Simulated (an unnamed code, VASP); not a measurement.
Two plane-wave programs on BAs

The input INCAR:

```
SYSTEM = BAs
PREC = Accurate ; ENCUT = 450
EDIFF = 1E-7 ; ISMEAR = 0
SIGMA = 0.02 ; LREAL = .FALSE.
LASPH = .TRUE. ; NELM = 120
ALGO = Normal ; ISIF = 2
LWAVE = .FALSE. ; LCHARG = .FALSE.
IBRION = 2 ; NSW = 60
EDIFFG = -0.002 ; GGA_COMPAT = .FALSE.
NELMIN = 4
```

File KPOINTS:

```
regular mesh
0
G
  8 8 8
  0 0 0
```

Contents of POSCAR:

```
BAs
1.0
    0.0000000000      2.3423282262      2.3761755181
    2.3423282262      0.0000000000      2.3761755181
    2.3423282262      2.3423282262      0.0000000000
B As
1 1
Direct
    0.0000000000      0.0000000000      0.0000000000
    0.2500000000      0.2500000000      0.2500000000
```

Input for the unnamed code:

```yaml
crystal:
  lattice:
    - [0.0, 2.3423282262, 2.3761755181]
    - [2.3423282262, 0.0, 2.3761755181]
    - [2.3423282262, 2.3423282262, 0.0]
  atoms:
    - { symbol: B, position: [0.0, 0.0, 0.0] }
    - { symbol: As, position: [0.25, 0.25, 0.25] }
basis:
  ecutwfc: 420
kpoints:
  mp_grid: { grid: [8, 8, 8] }
hamiltonian:
  xc: lda
  pseudopotentials: { kind: paw, paw: { folder: soft_1 } }
scf:
  occupations: { method: gaussian, width: 0.02 }
output:
  forces: true
  stress: true
  eigenvalues: true
relax:
  adjacent_minimum: "off"
  f_tol: 0.002
  max_steps: 40
```

Change from the starting cell: strained cell.

Alike in both runs: task relaxation of the atoms; functional LDA; k mesh 8 × 8 × 8; occupations gaussian, width 0.02 eV; no spin polarisation.

```csv
,VASP,unnamed code
version,VASP 6.6.1,unnamed code
potentials or method,"VASP PAW LDA potentials, release 64 (B, As)","scalar-relativistic, plane waves, PAW"
plane-wave cutoff (eV),450,420
valence electrons in the cell,8,18
```

|  | VASP | unnamed code | unnamed code less VASP |
| --- | --- | --- | --- |
| gap on the k mesh at the Fermi level, each at its own relaxed structure (eV) | 0.99 | 1.00 | +0.009 |

The unnamed code warns that its potentials were made for another functional, while VASP's fit it. LDA's correlation is that of Perdew and Zunger in VASP and of Perdew and Wang (1992) in the unnamed code. VASP's potentials hold 8 valence electrons a cell and the unnamed code's 18, so a difference there can come from the potentials and not from the codes. The unnamed code's warnings: stress scf threshold loose.

Noted on VASP's run: the relaxation stopped at its first step, so nothing moved.

Time and hardware:

|  | unnamed code | VASP |
| --- | --- | --- |
| wall time | 4 s | not given |
| run on | 3 threads | 1 core |
| processor | Intel Xeon at 2.6 GHz (Ice Lake) | AMD EPYC 7R13 |
| launch command | `dft run input.yaml --threads 3 --pin off --max-ram 6144MiB --backend cpu --events-out ev --progress --plain --runs-dir out` | `mpirun -np 1 vasp_std > vasp.out` |

Each run was timed once on a shared host, so it is rough. The unnamed code's time covers its whole relaxation. The unnamed code was a development build.
